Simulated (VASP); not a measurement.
Crystal: Fe3Ge.

```xyz
4
Lattice="0.0000 2.8756 2.8756 2.8756 0.0000 2.8756 2.8756 2.8756 0.0000" Properties=species:S:1:pos:R:3 pbc="T T T"
Fe    2.8756    2.8756    2.8756
Fe    1.4378    1.4378    1.4378
Fe    4.3134    4.3134    4.3134
Ge    0.0000    0.0000    0.0000
```

* Program: VASP 6.6.1
* Task: relaxation of cell and atoms
* Functional: LDA
* Potentials or basis: VASP PAW LDA potentials, release 64 (Fe, Ge_d)
* Cutoff: 600 eV
* k mesh: 7 × 7 × 7
* Occupations: methfessel-paxton, width 0.1 eV
* Spin: collinear spin, ferromagnetic start
* Starting moments: [3.5, 3.5, 3.5, 0.0] μB

At the start: pressure -19.2 GPa; volume 11.89 Å³/atom.

Where does the relaxation end?

Over 3 steps the energy falls by 70.8 meV/atom and the volume is 10.81 Å³/atom (-9.1 %); space group Fm-3m (No. 225, to 0.1 Å) before and after; moment 4.81 μB per cell.

Step by step:
| step | energy change (eV) | largest force (eV/Å) | pressure (GPa) | volume (Å³) |
| --- | --- | --- | --- | --- |
| 1 | 0.0000 | 0.0000 | -19.22 | 47.56 |
| 2 | 0.1993 | 0.0000 | 36.70 | 38.40 |
| 3 | -0.2831 | 0.0000 | -0.01 | 43.25 |

Final structure:
```cif
data_structure
_symmetry_space_group_name_H-M 'P 1'
_symmetry_Int_Tables_number 1
_cell_length_a 3.9400
_cell_length_b 3.9400
_cell_length_c 3.9400
_cell_angle_alpha 60.000
_cell_angle_beta 60.000
_cell_angle_gamma 60.000
_cell_volume 43.25
loop_
_atom_site_label
_atom_site_type_symbol
_atom_site_fract_x
_atom_site_fract_y
_atom_site_fract_z
_atom_site_occupancy
Fe1 Fe 0.50000 0.50000 0.50000 1
Fe2 Fe 0.25000 0.25000 0.25000 1
Fe3 Fe 0.75000 0.75000 0.75000 1
Ge1 Ge 0.00000 0.00000 0.00000 1
```

Timing: the LDA cell relaxation behind this (4 atoms in its input) took 97 s of wall time on one MPI rank of AMD EPYC 9R45 (Zen 5). The command was `mpirun -np 1 vasp_std > vasp.out`. The host was shared with other jobs, which can slow a run.
